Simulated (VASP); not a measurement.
# PtS2 in VASP: further runs, part 2 of 2

VASP 6.6.1.

## (3) Single point, PBEsol+D3(BJ)

Contents of INCAR:

```
SYSTEM = PtS2
  PREC = Accurate
  ENCUT = 400
  EDIFF = 1E-6
  ISMEAR = 0
  SIGMA = 0.05
  LREAL = .False.
  LASPH = .True.
  NELM = 120
  ALGO = Normal
  ISIF = 2
  LWAVE = .False.
  LCHARG = .False.
  LDIPOL = .True.
  IDIPOL = 3
  DIPOL = 0.5 0.5 0.291
  GGA = PS
  IVDW = 12
  NBANDS = 18
  GGA_COMPAT = .False.
  NELMDL = -8
```

Contents of KPOINTS:

```
regular mesh
0
Gamma
  9 9 1
  0 0 0
```

Contents of POSCAR:

```
PtS2
1.0
    3.5415278079      0.0000000000      0.0000000000
   -1.7707639039      3.0670530498      0.0000000000
    0.0000000000      0.0000000000     17.9835307746
S Pt
2 1
Direct
    0.6666666667      0.3333333333      0.2224257322
    0.3333333333      0.6666666667      0.3605260199
    0.0000000000      0.0000000000      0.2914758761
```

Potentials or basis: VASP PAW PBE potentials, release 64 (S, Pt).

The run is started by

```
> cat potpaw_PBE.64/S/POTCAR potpaw_PBE.64/Pt/POTCAR > POTCAR
> mpirun -np 1 vasp_std > vasp.out
```

OUTCAR:

```text
SYSTEM = PtS2
   PREC = Accurate
   ENCUT = 400
   EDIFF = 1E-6
   ISMEAR = 0
   LREAL = .False.
   LASPH = .True.
   NELM = 120
   ISIF = 2
   GGA = PS
   IVDW = 12
   NELMDL = -8
 IVDW          = 12

 ion  position               nearest neighbor table
   1  0.667  0.333  0.222-   3 2.39   3 2.39   3 2.39
   2  0.333  0.667  0.361-   3 2.39   3 2.39   3 2.39
   3  0.000  0.000  0.291-   2 2.39   2 2.39   2 2.39   1 2.39   1 2.39   1 2.39

  LATTYP: Found a hexagonal cell.
 ALAT       =     3.5415278079
 C/A-ratio  =     5.0779018972

  Lattice vectors:

 A1 = (   3.5415278079,   0.0000000000,   0.0000000000)
 A2 = (  -1.7707639039,   3.0670530498,   0.0000000000)
 A3 = (   0.0000000000,   0.0000000000,  17.9835307746)

Analysis of symmetry for initial positions (statically):
=====================================================================
 Subroutine PRICEL returns:
 Original cell was already a primitive cell.

 Routine SETGRP: Setting up the symmetry group for a
 hexagonal supercell.

 Subroutine GETGRP returns: Found 12 space group operations
 (whereof  6 operations were pure point group operations)
 out of a pool of 24 trial point group operations.

The static configuration has the point symmetry C_3v.
 The point group associated with its full space group is D_3d.

Analysis of symmetry for dynamics (positions and initial velocities):
=====================================================================
 Subroutine PRICEL returns:
 Original cell was already a primitive cell.

 Routine SETGRP: Setting up the symmetry group for a
 hexagonal supercell.

 Subroutine GETGRP returns: Found 12 space group operations
 (whereof  6 operations were pure point group operations)
 out of a pool of 24 trial point group operations.

The dynamic configuration has the point symmetry C_3v.
 The point group associated with its full space group is D_3d.

 Subroutine INISYM returns: Found 12 space group operations
 (whereof  6 operations are pure point group operations),
 and found     1 'primitive' translations
[... 108 lines left out ...]
   LORBIT       =      0    0 simple, 1 ext, 2 COOP (PROOUT), +10 PAW based schemes
   GGA     = PS    functional components
   LHFCALC =     F    Hartree Fock is set to
   AEXX    =    0.0000 exact exchange contribution
   IVDW    =    12    specifies the selected vdW correction
   LEPSILON=     F    determine dielectric tensor
   LRPA    =     F    only Hartree local field effects (RPA)
 non-spin polarized calculation
 Gauss-broadening in eV      SIGMA  =   0.05
  energy-cutoff  :      400.00
  volume of cell :      195.34
 maximum number of plane-waves:      3569
 NGX is ok and might be reduce to    24

 number of electron      21.9999992 magnetization

 dipolmoment           0.000000      0.000000     -0.000006 electrons x Angstroem

 Free energy of the ion-electron system (eV)
  ---------------------------------------------------
  ext. energy  EPLUGINS =         0.00000000
  ---------------------------------------------------
  free energy    TOTEN  =       -16.92667334 eV

  energy without entropy =      -16.92667334  energy(sigma->0) =      -16.92667334

 E-fermi :  -2.7440     XC(G=0):  -3.7089

 val. band max:       -2.9666149105   @ k =   0.1111  -0.0000   0.0000
 cond. band min:      -1.1690385290   @ k =   0.2222   0.0000   0.0000
 fundamental gap:      1.7975763814
 Fermi energy:        -2.7439559385

 k-point     1 :       0.0000    0.0000    0.0000
  band No.  band energies     occupation
      1     -16.9942      2.00000
      2     -14.7583      2.00000
      3      -8.5168      2.00000
      4      -8.5168      2.00000
      5      -8.2388      2.00000
      6      -5.8383      2.00000
[... 229 lines left out ...]
      5      -8.1611      2.00000
      6      -6.4220      2.00000
[... 10 lines left out ...]
     17       6.5134      0.00000
     18       6.6118      0.00000

------------------------ aborting loop because EDIFF is reached ----------------------------------------

 vacuum level on the upper side and lower side of the slab       (xc-potential included)        -0.178        -0.173

 Edisp (eV)   -0.60770

 E8    (eV) :    -0.3938

  FORCE on cell =-STRESS in cart. coord.  units (eV):
  Direction    XX          YY          ZZ          XY          YZ          ZX
  --------------------------------------------------------------------------------------
  -------------------------------------------------------------------------------------
  Total      -1.61274    -1.61274    -1.06273    -0.00000     0.00000     0.00000
  in kB     -13.22780   -13.22780    -8.71659    -0.00000     0.00000     0.00000
  external pressure =      -11.72 kB  Pullay stress =        0.00 kB

 VOLUME and BASIS-vectors are now :
 -----------------------------------------------------------------------------
  energy-cutoff  :      400.00
  volume of cell :      195.34
      direct lattice vectors                 reciprocal lattice vectors
     3.541527808  0.000000000  0.000000000     0.282364012  0.163022938  0.000000000
    -1.770763904  3.067053050  0.000000000     0.000000000  0.326045877  0.000000000
     0.000000000  0.000000000 17.983530775     0.000000000  0.000000000  0.055606433

 POSITION                                       TOTAL-FORCE (eV/Angst)
 -----------------------------------------------------------------------------------
      1.77076      1.02235      4.00000         0.000000      0.000000      0.420157
     -0.00000      2.04470      6.48353        -0.000000     -0.000000     -0.420157
      0.00000      0.00000      5.24177        -0.000000     -0.000000      0.000000
 -----------------------------------------------------------------------------------
    total drift:                                0.000000      0.000000     -0.000139

  FREE ENERGIE OF THE ION-ELECTRON SYSTEM (eV)
  ---------------------------------------------------
  free  energy   TOTEN  =       -17.5343762671 eV

  energy  without entropy=      -17.5343762671  energy(sigma->0) =      -17.53437627

 vacuum level on the upper side and lower side of the slab         3.236         3.241
```

Wall time 22 s (1 thread of Intel Xeon 8481C, shared host); peak memory 0.25 GiB.

Results:

- Free energy: -17.5344 eV
- Largest force: 0.420 eV/Å
- Band gap on the k mesh: 1.80 eV (least direct gap 1.88 eV)
- Dispersion energy per atom: -0.203 eV

Forces in eV/Å, atoms in the order of the input:
```
S    0.000  0.000  0.420
S    0.000  0.000 -0.420
Pt   0.000  0.000  0.000
```

Caveat: the PAW data sets were made with another functional, which shifts forces and pressure a little; spin-orbit coupling is left out, which moves the levels of the heavy elements.
